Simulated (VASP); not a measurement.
A run of VASP 6.6.1 is set up as follows.

The input INCAR:

```
SYSTEM = SiC5
PREC = Accurate
ENCUT = 600
EDIFF = 1E-6
ISMEAR = 0
SIGMA = 0.1
LREAL = .False.
LASPH = .True.
NELM = 200
ALGO = Normal
ISIF = 2
LWAVE = .False.
LCHARG = .True.
ISPIN = 2
MAGMOM = 0 1 1 1 1 1
LORBIT = 11
GGA = PE
LELF = .True.
LVHAR = .True.
NBANDS = 25
GGA_COMPAT = .False.
```

KPOINTS

```
regular mesh
0
Gamma
  6 6 6
  0 0 0
```

Contents of POSCAR:

```
SiC5
1.0
    0.0000000000      3.0697490687      3.0697490687
    3.0697490687      0.0000000000      3.0697490687
    3.0697490687      3.0697490687      0.0000000000
Si C
1 5
Direct
    0.0000000000      0.0000000000      0.0000000000
    0.7500000000      0.7500000000      0.7500000000
    0.3404307796      0.9787076613      0.3404307796
    0.3404307796      0.3404307796      0.9787076613
    0.3404307796      0.3404307796      0.3404307796
    0.9787076613      0.3404307796      0.3404307796
```

Potentials or basis: VASP PAW PBE potentials, release 64 (Si, C).

Run with:

```sh
$ cat potpaw_PBE.64/Si/POTCAR potpaw_PBE.64/C/POTCAR > POTCAR
$ mpirun -np 1 vasp_std > vasp.out
```

Question: Predict the largest force.

Answer: 0.106 eV/Å.

Question: Estimate the net moment.

Answer: -0.02 μB per cell.

Question: What does it give for the pressure?

Answer: 0.2 GPa.

Forces in eV/Å, atoms in the order of the input:
```
Si   0.000  0.000  0.000
C    0.000  0.000  0.000
C   -0.061  0.061 -0.061
C   -0.061 -0.061  0.061
C    0.061  0.061  0.061
C    0.061 -0.061 -0.061
```

Time and hardware: the PBE single point behind this (6 atoms in its input) took 78 s (wall time) on one MPI rank of Intel Xeon 8481C. The host was shared, so the time is rough.
